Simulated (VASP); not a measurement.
Input of a VASP 6.6.1 run:

The input INCAR:

```
PREC = Accurate ; ENCUT = 520
EDIFF = 1E-6 ; ISMEAR = 0
SIGMA = 0.1 ; LREAL = F
LASPH = T ; NELM = 150
ALGO = Fast ; ISIF = 2
LWAVE = F ; LCHARG = F
ISPIN = 2 ; MAGMOM = -0.33 -0.33 0.85 0.85 0.85 0.85
LORBIT = 11 ; LMAXMIX = 4
GGA = PS ; NBANDS = 43
```

File KPOINTS:

```
regular mesh
0
Gamma
  6 6 6
```

Contents of POSCAR:

```
TiCo2
1.0
    0.0000000000      3.2763183176      3.2763183176
    3.2763183176      0.0000000000      3.2763183176
    3.2763183176      3.2763183176      0.0000000000
Ti Co
2 4
Direct
    0.5000000000      0.5000000000      0.5000000000
    0.7500000000      0.7500000000      0.7500000000
    0.1250000000      0.1250000000      0.1250000000
    0.6250000000      0.1250000000      0.1250000000
    0.1250000000      0.1250000000      0.6250000000
    0.1250000000      0.6250000000      0.1250000000
```

Potentials or basis: VASP PAW PBE potentials, release 64 (Ti_sv, Co).

Command:

```sh
$ cat potpaw_PBE.64/Ti_sv/POTCAR potpaw_PBE.64/Co/POTCAR > POTCAR
$ mpirun -np 1 vasp_std > vasp.out
```

Problem. What does it give for the net moment?

Solution. 0.11 μB per cell.

Problem. Predict the pressure.

Solution. -0.6 GPa.

Problem. What does it give for the site moments?

Solution. Ti -0.01; Co +0.03 μB.

Caveat: the moments typed at the start vanished in this run; the PAW data sets were made with another functional, which shifts forces and pressure a little.

Time and hardware: the PBEsol single point behind this (6 atoms in its input) needed 2.8 min of wall time on one MPI rank of Intel Xeon Platinum 8488C (Sapphire Rapids). The host was shared with other jobs.
